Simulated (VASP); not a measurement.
A run of VASP 6.6.1 is set up as follows.

Contents of POSCAR:

```
Al
1.0
    0.0000000000      2.0517858951      2.0517858951
    2.0517858951      0.0000000000      2.0517858951
    2.0517858951      2.0517858951      0.0000000000
Al
1
Direct
    0.0000000000      0.0000000000      0.0000000000
```

File INCAR.step1:

```
SYSTEM = Al
PREC     = Accurate       ! precision mode
ENCUT    = 550            ! plane-wave cutoff, eV
ISMEAR   = 0              ! smearing method
SIGMA    = 0.1            ! smearing width, eV
LREAL    = .False.        ! projectors in reciprocal space
LASPH    = .True.         ! aspherical terms in the spheres
NELM     = 120            ! most SCF steps
NBANDS   = 8              ! bands
GGA      = PE             ! functional
ALGO     = Normal         ! electronic algorithm
EDIFF    = 1E-5           ! SCF threshold, eV
LWAVE    = .True.         ! write WAVECAR
LCHARG   = .False.        ! write CHGCAR
GGA_COMPAT= .False.
```

File INCAR.step2:

```
SYSTEM = Al
PREC     = Accurate       ! precision mode
ENCUT    = 550            ! plane-wave cutoff, eV
EDIFF    = 1E-6           ! SCF threshold, eV
ISMEAR   = 0              ! smearing method
SIGMA    = 0.1            ! smearing width, eV
LREAL    = .False.        ! projectors in reciprocal space
LASPH    = .True.         ! aspherical terms in the spheres
NELM     = 120            ! most SCF steps
ALGO     = Normal         ! electronic algorithm
ISIF     = 2              ! what is computed and relaxed
LWAVE    = .False.        ! write WAVECAR
LCHARG   = .False.        ! write CHGCAR
METAGGA  = R2SCAN         ! meta-GGA
LMIXTAU  = .True.       
LUSE_VDW = .True.       
IVDW_NL  = 2            
BPARAM   = 11.95        
CPARAM   = 0.0093       
NBANDS   = 8              ! bands
ISTART   = 1            
GGA_COMPAT= .False.
```

File KPOINTS:

```
regular mesh
0
Gamma
  18 18 18
  0 0 0
```

Potentials or basis: VASP PAW PBE potentials, release 64 (Al).

The run is started by

```bash
$ cat potpaw_PBE.64/Al/POTCAR > POTCAR
$ cp INCAR.step1 INCAR
$ mpirun -np 1 vasp_std > vasp.out
$ cp INCAR.step2 INCAR
$ mpirun -np 1 vasp_std > vasp.out
```

**Question.** What does it give for the pressure?

**Answer.** -6.8 GPa.

**Question.** Predict the band gap on the k mesh.

**Answer.** Zero (an odd number of electrons rules out a gap without spin polarisation).

Caveat: the cell stands under tension; the PAW data sets were made with another functional, which shifts forces and pressure a little.

Run time: the VASP run behind this took 81 s (wall time) on one MPI rank of Intel Xeon 8481C. The host was shared with other jobs.
